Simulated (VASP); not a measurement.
**YHg: single point with LDA**

YHg:

```xyz
2
Lattice="3.6800 0.0000 0.0000 0.0000 3.6800 0.0000 0.0000 0.0000 3.6800" Properties=species:S:1:pos:R:3 pbc="T T T"
Y     1.8400    1.8400    1.8400
Hg    0.0000    0.0000    0.0000
```

* Program: VASP 6.6.1
* Task: single point
* Functional: LDA
* Potentials or basis: VASP PAW LDA potentials, release 64 (Y_sv, Hg)
* Cutoff: 500 eV
* k mesh: 9 × 9 × 9
* Occupations: fermi-dirac, width 0.08 eV
* Spin: collinear spin, zero start
* Starting moments: [0.0, 0.0] μB
* Fixed moment: 0 μB

| Property | Result |
| --- | --- |
| Pressure | -3.1 GPa |
| Net moment | 0.00 μB per cell |
| Valence electrons inside the program's atomic spheres | Y 9.46; Hg 10.61 |

Run time: 25 s on 1 thread of Intel Xeon 8481C (shared host), peak memory 0.21 GiB.

Caveat: the cell stands under tension; the total moment is fixed, so each spin has its own Fermi level.
